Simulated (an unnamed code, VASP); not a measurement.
## Two plane-wave programs on HfO2

```
Hf O
1.0
     0.00000    2.53668    2.53668
     2.53668    0.00000    2.53668
     2.53668    2.53668    0.00000
Hf O
1 2
Direct
  0.00000 0.00000 0.00000
  0.25000 0.25000 0.25000
  0.75000 0.75000 0.75000
```

Alike in both runs: task single point; functional PBE; dispersion D3(BJ); k mesh 8 × 8 × 8; occupations gaussian, width 0.02 eV; no spin polarisation.

```csv
,VASP,unnamed code
version,VASP 6.6.1,unnamed code
potentials or method,"VASP PAW PBE potentials, release 64 (Hf_pv, O)","scalar-relativistic, plane waves, PAW"
plane-wave cutoff (eV),600,420
valence electrons in the cell,22,38
```

|  | VASP | unnamed code | unnamed code less VASP |
| --- | --- | --- | --- |
| gap on the k mesh at the Fermi level (eV) | 3.80 | 3.78 | -0.015 |
| least direct gap on the mesh (eV) | 3.80 | 3.78 | -0.015 |
| pressure (GPa) | -4.1 | 0.0 | +4.09 |

One of these differences is far larger than is usual between the two programs; its cause wasn't traced. VASP's potentials hold 22 valence electrons a cell and the unnamed code's 38, so a difference there can come from the potentials and not from the codes.

Neither program's run includes spin-orbit coupling.

How long it took:

|  | VASP | unnamed code |
| --- | --- | --- |
| wall time | not given | 0.81 s |
| run on | 1 core | 8 threads |
| processor | Intel Xeon 8259CL | Intel Xeon Platinum 8375C (Ice Lake) |
| launch command | `mpirun -np 1 vasp_std > vasp.out` | `dft run input.yaml --threads 8 --pin off --max-ram 24576MiB --backend cpu --events-out ev --progress --plain --runs-dir out` |

Each time is that of a single run on a shared host, so it is rough. A time includes anything else that the run computed. The unnamed code was a development build.
